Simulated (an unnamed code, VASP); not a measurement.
**Two plane-wave programs on PbSeS**

File POSCAR:

```
PbSeS
1.0
    3.8939893738      0.0000000000      0.0000000000
   -1.9469946869      3.3722937198      0.0000000000
    0.0000000000      0.0000000000     30.1315814032
Pb S Se
1 1 1
Direct
    0.0000000000      0.0000000000      0.3004200915
    0.3333333333      0.6666666667      0.3505144933
    0.6666666667      0.3333333333      0.2451352112
```

INCAR.step1

```
  PREC = Accurate
  ENCUT = 520
  EDIFF = 1E-5
  ISMEAR = 0
  SIGMA = 0.01
  LREAL = False
  LASPH = True
  NELM = 60
  ALGO = Normal
  ISIF = 2
  LWAVE = True
  LDIPOL = True
  IDIPOL = 3
  DIPOL = 0.5 0.5 0.299
  NBANDS = 20
  GGA = PE
```

Contents of INCAR.step2:

```
  PREC = Accurate
  ENCUT = 520
  EDIFF = 1E-6
  ISMEAR = 0
  SIGMA = 0.01
  LREAL = False
  LASPH = True
  NELM = 60
  ALGO = Normal
  ISIF = 2
  LWAVE = False
  LCHARG = True
  LDIPOL = True
  IDIPOL = 3
  DIPOL = 0.5 0.5 0.299
  GGA = PE
  LHFCALC = True
  AEXX = 0.25
  PRECFOCK = Normal
  LELF = True
  LVHAR = True
  LVACPOTAV = True
  NBANDS = 20
  ISTART = 1
```

The input KPOINTS:

```
Automatic mesh
0
Gamma
  6 6 1
```

Input for the unnamed code:

```yaml
crystal:
  lattice:
    - [3.8939893738, 0.0, 0.0]
    - [-1.9469946869, 3.3722937198, 0.0]
    - [0.0, 0.0, 30.1315814032]
  atoms:
    - { symbol: Pb, position: [0.0, 0.0, 0.3004200915] }
    - { symbol: S, position: [0.3333333333, 0.6666666667, 0.3505144933] }
    - { symbol: Se, position: [0.6666666667, 0.3333333333, 0.2451352112] }
  periodic: [true, true, false]
kpoints:
  mp_grid: { grid: [6, 6, 1] }
  band_path:
    path:
      - [0.0, 0.0, 0.0]
      - [0.5, 0.0, 0.0]
      - [0.3333333333, 0.3333333333, 0.0]
      - [0.0, 0.5, 0.0]
    npoints: 1
hamiltonian:
  xc: pbe0
scf:
  occupations: { method: fixed }
  n_extra_bands: 4
output:
  forces: true
  stress: true
  eigenvalues: true
```

Alike in both runs: task single point; functional PBE0; k mesh 6 × 6 × 1; no spin polarisation.

```csv
,VASP,unnamed code
version,VASP 6.6.1,unnamed code
potentials or method,"VASP PAW PBE potentials, release 64 (Pb_d, S, Se)","plane waves, PAW"
plane-wave cutoff (eV),520,420
occupations,"gaussian, width 0.01 eV",fixed
valence electrons in the cell,26,36
```

VASP gave:

| Quantity | Value |
| --- | --- |
| gap on the k mesh at the Fermi level (eV) | 1.48 |
| rms of the force components (eV/Å) | 0.140 |

Problem. What did the unnamed code give for the same quantities?

Solution. gap on the k mesh at the Fermi level (eV): 1.46; rms of the force components (eV/Å): 0.137.

Atom by atom the forces differ by 0.003 eV/Å (rms over components). VASP's potentials hold 26 valence electrons a cell and the unnamed code's 36, so a difference there can come from the potentials and not from the codes. The unnamed code's warnings: metallic iterate, stress exchange threshold loose, stress scf threshold loose.

Spin-orbit coupling is off throughout.

How long it took:

|  | unnamed code | VASP |
| --- | --- | --- |
| wall time | 111 s | not given |
| run on | 4 threads | 1 core |
| processor | Intel Xeon 6975P-C (Granite Rapids) | Intel Xeon Platinum 8488C (Sapphire Rapids) |
| launch command | `dft run input.yaml --threads 4 --pin off --max-ram 5529MiB --backend cpu --events-out ev --progress --plain --runs-dir out` | `mpirun -np 1 vasp_std > vasp.out` |

Each time is that of a single run on a shared host, so it is rough. A run may also have computed things that aren't shown. The unnamed code was a development build.
